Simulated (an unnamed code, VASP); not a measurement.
# B2N3O: VASP beside the unnamed code

```
CELL_PARAMETERS angstrom
2.06228 1.19066 4.57030
-2.06228 1.19066 4.57030
0.00000 -2.38131 4.57030
ATOMIC_POSITIONS crystal
B 0.40130 0.40130 0.40130
B 0.59870 0.59870 0.59870
N 0.00000 0.50000 0.50000
N 0.50000 0.50000 0.00000
N 0.50000 0.00000 0.50000
O 0.50000 0.50000 0.50000
```

Change from the starting cell: species swapped into the Nd2Al3Ga type (R-3m, No. 166).

Alike in both runs: task single point; functional PBE; k mesh 6 × 6 × 6; occupations gaussian, width 0.1 eV; collinear spin.

|  | VASP | unnamed code |
| --- | --- | --- |
| version | VASP 6.6.1 | unnamed code |
| potentials or method | VASP PAW PBE potentials, release 64 (B, N, O) | scalar-relativistic, plane waves, PAW |
| plane-wave cutoff (eV) | 520 | 420 |
| valence electrons in the cell | 27 | 27 |

```tsv
	VASP	unnamed code	unnamed code less VASP
pressure (GPa)	0.0	0.1	+0.07
traceless stress, the component that is largest in VASP (GPa)	0.14	0.13	-0.012
rms of the force components (eV/Å)	0.002	0.008	+0.0058
net moment per atom (μB)	0.00	0.00	0.000
```

Atom by atom the forces differ by 0.006 eV/Å (rms over components). The functional is the same, so the differences come from potentials, cutoffs and numerics. The unnamed code's warnings: filled band counts differ across k points, seeded moment not kept.

Cost of the runs:

- unnamed code: 13 s of wall time on 1 thread of an Intel Xeon at 2.7 GHz, started by `dft run input.yaml --threads 1 --pin off --max-ram 2560MiB --backend cpu --events-out ev --progress --plain --runs-dir out`.

Each time is that of a single run on a host shared with other jobs, which can slow it. A time includes anything else that the run computed. The unnamed code was a development build. These times show the scale of the cost.
